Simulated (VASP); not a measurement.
**SnH2: relaxation of cell and atoms with PBE**

Crystal: SnH2.

```xyz
3
Lattice="3.0684 0.0000 0.0000 -1.5342 2.6573 0.0000 0.0000 0.0000 5.0014" Properties=species:S:1:pos:R:3 pbc="T T T"
Sn    0.0000    0.0000    0.0000
H     0.0000    1.7716    1.1653
H     1.5342    0.8858    3.8361
```

```json
{
 "Program": "VASP 6.6.1",
 "Task": "relaxation of cell and atoms",
 "Functional": "PBE",
 "Potentials or basis": "VASP PAW PBE potentials, release 64 (Sn_d, H)",
 "Cutoff": "500 eV",
 "k mesh": "5 × 5 × 3",
 "Occupations": "gaussian, width 0.15 eV",
 "Spin": "no spin polarisation",
 "Dipole correction": "no",
 "Further INCAR settings": "ALGO = Normal; EDIFF = 1e-07; IBRION = 2; EDIFFG = -0.08; NSW = 36; ISIF = 3"
}
```

```yaml
Relaxed_volume: 13.31 Å³/atom
Relaxed_cell: a = 3.574 Å, b = 3.574 Å, c = 3.609 Å, α = 90.00°, β = 90.00°, γ = 120.00°
Space_group_after_relaxing_to_0.05_Å: P-3m1 (No. 164)
Energy_gained_by_relaxing: 361.0 meV/atom
Ionic_steps: 12
Pressure_after_relaxing: 0.0 GPa
Largest_force_after_relaxing: 0.061 eV/Å
Band_gap_on_the_k_mesh: zero (band 8 reaches 9.02 eV, above the bottom of band 9 at 4.96 eV)
```

Forces on the atoms (eV/Å):
```
Sn   0.000  0.000  0.000
H    0.000  0.000  0.061
H    0.000  0.000 -0.061
```

Step by step:
```tsv
step	energy change (eV)	largest force (eV/Å)	pressure (GPa)	volume (Å³)
1	0.0000	0.1199	14.85	40.78
2	-0.6635	0.5648	-0.27	48.48
3	-0.6952	0.5474	-1.22	50.16
4	-0.7183	0.5903	-2.07	53.58
5	-0.8058	0.5306	-2.03	52.27
6	-0.9886	0.2584	-2.25	48.15
7	-1.0136	0.2258	-1.12	39.16
8	-1.0517	0.0052	-2.39	43.51
9	-1.0701	0.1596	1.13	39.87
10	-1.0744	0.1059	-0.10	40.89
11	-1.0771	0.0945	-0.08	40.65
12	-1.0831	0.0606	-0.03	39.94
```

Final structure:
```
Sn H
1.0
     3.57446    0.00000    0.00000
    -1.78723    3.09557    0.00000
     0.00000    0.00000    3.60929
Sn H
1 2
Cartesian
  0.0000 0.0000 0.0000
  0.0000 2.0637 0.7103
  1.7872 1.0319 2.8990
```

Levels at points of the mesh, in eV from the Fermi level:
```
           k point  band 4  band 5  band 6  band 7  band 8  band 9  band 10  band 11  band 12
(0.00, 0.00, 0.00)  -21.58  -21.58  -11.18   -2.08    3.86    4.52     4.52     4.91     5.12
```

Wall time 2.2 min on 1 thread of Intel Xeon 8259CL, with other jobs on the host, peak memory 0.16 GiB.

Caveat: the k points lie up to 0.58 Å⁻¹ apart in the final cell; spin-orbit coupling is left out, which moves the levels of the heavy elements; the relaxation stopped at a loose force limit of 0.08 eV/Å, so its end isn't a converged minimum.
